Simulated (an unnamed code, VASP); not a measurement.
# One calculation of Ag, two programs

File INCAR:

```
PREC = Accurate
ENCUT = 600
EDIFF = 1E-6
ISMEAR = 0
SIGMA = 0.3
LREAL = False
LASPH = True
NELM = 80
ALGO = Fast
ISIF = 3
LWAVE = False
LCHARG = False
GGA = PE
IBRION = 2
NSW = 80
EDIFFG = -0.003
```

KPOINTS

```
Automatic mesh
0
Gamma
  32 32 32
```

POSCAR

```
Ag
1.0
    0.0000000000      2.0750000000      2.0750000000
    2.0750000000      0.0000000000      2.0750000000
    2.0750000000      2.0750000000      0.0000000000
Ag
1
Direct
    0.0000000000      0.0000000000      0.0000000000
```

Input for the unnamed code:

```yaml
crystal:
  lattice:
    - [0.0, 2.075, 2.075]
    - [2.075, 0.0, 2.075]
    - [2.075, 2.075, 0.0]
  atoms:
    - { symbol: Ag, position: [0.0, 0.0, 0.0] }
scf:
  occupations: { method: gaussian, width: 0.3 }
output:
  forces: true
  stress: true
  eigenvalues: true
  write_density: true
  write_potential: true
  elf: true
  volumetric_format: npy
hamiltonian:
  xc: pbe
relax:
  f_tol: 0.003
  max_steps: 60
  cell: { stress_tol: 0.02 }
kpoints:
  mp_grid: { grid: [32, 32, 32] }
```

Alike in both runs: task relaxation of cell and atoms; functional PBE; k mesh 32 × 32 × 32; occupations gaussian, width 0.3 eV; no spin polarisation.

|  | VASP | unnamed code |
| --- | --- | --- |
| version | VASP 6.6.1 | unnamed code |
| potentials or method | VASP PAW PBE potentials, release 64 (Ag) | scalar-relativistic, plane waves, PAW |
| plane-wave cutoff (eV) | 600 | 420 |
| valence electrons in the cell | 11 | 19 |

The unnamed code gave:

```
gap on the k mesh at the Fermi level, each at its own relaxed structure (eV)  : none
relaxed volume (Å³/atom)                                                      : 17.84
relaxed length of the cell vector where the two differ most in proportion (Å) : 2.933
```

**Question.** What did VASP give for the same quantities?

**Answer.** gap on the k mesh at the Fermi level, each at its own relaxed structure (eV): none; relaxed volume (Å³/atom): 17.82; relaxed length of the cell vector where the two differ most in proportion (Å): 2.932.

A gap of «none» marks a metal or a gap that the smearing closes. VASP's potentials hold 11 valence electrons a cell and the unnamed code's 19, so a difference there can come from the potentials and not from the codes.

Time and hardware:

|  | unnamed code | VASP |
| --- | --- | --- |
| wall time | 32 s | not given |
| run on | 8 threads | 1 core |
| processor | AMD EPYC (Zen 3) | AMD EPYC 7R43 (Zen 3) |
| launch command | `dft run input.yaml --threads 8 --pin off --max-ram 16384MiB --backend cpu --events-out ev --progress --plain --runs-dir out` | `mpirun -np 1 vasp_std > vasp.out` |

Each time is that of a single run on a host shared with other jobs, which can slow it. The unnamed code's time covers its whole relaxation, of 4 steps. The unnamed code was a development build. These times show the scale of the cost.
